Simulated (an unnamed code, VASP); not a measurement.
**Two plane-wave programs on B2W**

INCAR

```
ALGO     = Normal         # electronic algorithm
EDIFF    = 1E-8           # SCF threshold, eV
ENCUT    = 1000           # plane-wave cutoff, eV
GGA_COMPAT= F            
ISIF     = 2              # what is computed and relaxed
ISMEAR   = -1             # smearing method
LASPH    = T              # aspherical terms in the spheres
LCHARG   = F              # write CHGCAR
LEFG     = T            
LREAL    = F              # projectors in reciprocal space
LWAVE    = F              # write WAVECAR
NBANDS   = 17             # bands
NELM     = 120            # most SCF steps
PREC     = Accurate       # precision mode
SIGMA    = 0.05           # smearing width, eV
```

The input KPOINTS:

```
k-points
0
Gamma
  14 14 12
```

POSCAR

```
B2W
1.0
    3.0597428387      0.0000000000      0.0000000000
   -1.5298714194      2.6498150274      0.0000000000
    0.0000000000      0.0000000000      3.0901361816
B W
2 1
Direct
    0.3333333333      0.6666666667      0.5000000000
    0.6666666667      0.3333333333      0.5000000000
    0.0000000000      0.0000000000      0.0000000000
```

Input for the unnamed code:

```yaml
crystal:
  lattice:
    - [3.0597428387, 0.0, 0.0]
    - [-1.5298714194, 2.6498150274, 0.0]
    - [0.0, 0.0, 3.0901361816]
  atoms:
    - { symbol: B, position: [0.3333333333, 0.6666666667, 0.5] }
    - { symbol: B, position: [0.6666666667, 0.3333333333, 0.5] }
    - { symbol: W, position: [0.0, 0.0, 0.0] }
kpoints:
  mp_grid: { grid: [14, 14, 12] }
scf:
  occupations: { method: fermi_dirac, width: 0.05 }
hamiltonian:
  xc: lda
  pseudopotentials: { kind: paw }
output:
  forces: true
  stress: true
  eigenvalues: true
  efg: { contact_densities: true }
  write_density: true
  write_potential: true
  elf: true
  volumetric_format: npy
```

Change from the starting cell: volume scaled by 1.04, PAW files.

Alike in both runs: task electric field gradients; functional LDA; k mesh 14 × 14 × 12; occupations fermi-dirac, width 0.05 eV; no spin polarisation.

|  | VASP | unnamed code |
| --- | --- | --- |
| version | VASP 6.6.1 | unnamed code |
| potentials or method | VASP PAW LDA potentials, release 64 (B_h, W_sv) | PAW with the unnamed code's default frozen-core files, scalar-relativistic |
| plane-wave cutoff (eV) | 1000 | 420 |
| valence electrons in the cell | 20 | 20 |

|  | VASP | unnamed code | unnamed code less VASP |
| --- | --- | --- | --- |
| size of Vzz on the site where it differs most (V/Å²) | 15.8 | 29.4 | +13.61 |

LDA's correlation is that of Perdew and Zunger in VASP and of Perdew and Wang (1992) in the unnamed code.

Spin-orbit coupling is off throughout.

Run times:

- unnamed code: 6.7 s of wall time on 1 thread of an Arm Neoverse V1, started by `dft run input.yaml --threads 1 --pin off --max-ram 4096MiB --backend cpu --events-out ev --progress --plain --runs-dir out`.

Each time is that of a single run on a shared host, so it is rough. A time includes anything else that the run computed. The unnamed code was a development build. These times show the scale of the cost.
